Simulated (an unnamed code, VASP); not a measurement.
**One calculation of Ge, two programs**

```
Ge
1.0
     3.99759    0.00000    0.00000
    -1.99879    3.46201    0.00000
     0.00000    0.00000    6.59938
Ge
4
Cartesian
  0.0000 2.3080 6.1843
  1.9988 1.1540 2.8846
  0.0000 2.3080 3.7148
  1.9988 1.1540 0.4151
```

Alike in both runs: functional PBE; k mesh 6 × 6 × 3; occupations fermi-dirac, width 0.05 eV; non-collinear spin, spin-orbit coupling.

```csv
,VASP,unnamed code
version,VASP 6.6.1,unnamed code
potentials or method,"VASP PAW PBE potentials, release 64 (Ge_d)",unnamed-code PAW
plane-wave cutoff (eV),500,420
valence electrons in the cell,56,56
task,single point,band structure
```

The unnamed code gave:

| Property | Result |
| --- | --- |
| pressure (GPa) | 3.1 |
| traceless stress, the component that is largest in VASP (GPa) | -0.34 |
| rms of the force components (eV/Å) | 0.010 |

**Question.** Which values does VASP return?

**Answer.** Pressure (GPa): 3.0; traceless stress, the component that is largest in VASP (GPa): -0.33; rms of the force components (eV/Å): 0.009.

Atom by atom the forces differ by 0.001 eV/Å (rms over components).

How long it took:

|  | VASP | unnamed code |
| --- | --- | --- |
| wall time | not given | 109 s |
| run on | 1 core | 1 thread |
| processor | virtual AMD Turin | Intel Xeon at 2.3 GHz |
| launch command | `mpirun -np 1 vasp_ncl > vasp.out` | `dft run input.yaml --threads 1 --pin off --max-ram 3584MiB --backend cpu --events-out ev --progress --plain --runs-dir out` |

Each run was timed once on a host shared with other jobs, which can slow it. A run may also have computed things that aren't shown. The unnamed code was a development build. These times show the scale of the cost.
